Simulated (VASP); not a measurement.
A run of VASP 6.6.1:

The input INCAR:

```
PREC = Accurate
ENCUT = 520
EDIFF = 1E-6
ISMEAR = 0
SIGMA = 0.05
LREAL = False
LASPH = True
NELM = 60
ALGO = Normal
ISIF = 2
LWAVE = False
LCHARG = False
GGA = PE
NBANDS = 35
```

Contents of KPOINTS:

```
Automatic mesh
0
Gamma
  8 8 8
```

The input POSCAR:

```
MoS2
1.0
   -3.1846304049      0.0000000000      0.0000000000
    0.0000000000      5.5159416646      0.0000000000
    1.5923152025     -2.7579708323    -17.3349242269
Mo S
2 4
Direct
    0.9993565327     -0.0006434673     -0.0012869347
    0.5006434673      0.5006434673      0.0012869347
    0.9544765627      0.2819187308      0.9089531254
    0.4553703465      0.7945948450      0.9107406930
    0.5455234373      0.8729656053      0.0910468746
    0.0446296535      0.3838541521      0.0892593070
```

Potentials or basis: VASP PAW PBE potentials, release 64 (Mo_sv, S).

The run is started by

```bash
$ cat potpaw_PBE.64/Mo_sv/POTCAR potpaw_PBE.64/S/POTCAR > POTCAR
$ mpirun -np 1 vasp_std > vasp.out
```

Hardware: 1 thread of Oxide Virtual Turin-like Processor, with other jobs on the host.

Problem. How long does it take, and how much memory?

Solution. Wall time 26 min on 1 thread of Oxide Virtual Turin-like Processor, with other jobs on the host, peak memory 0.87 GiB. Counts: scf iterations 23, k points 95.
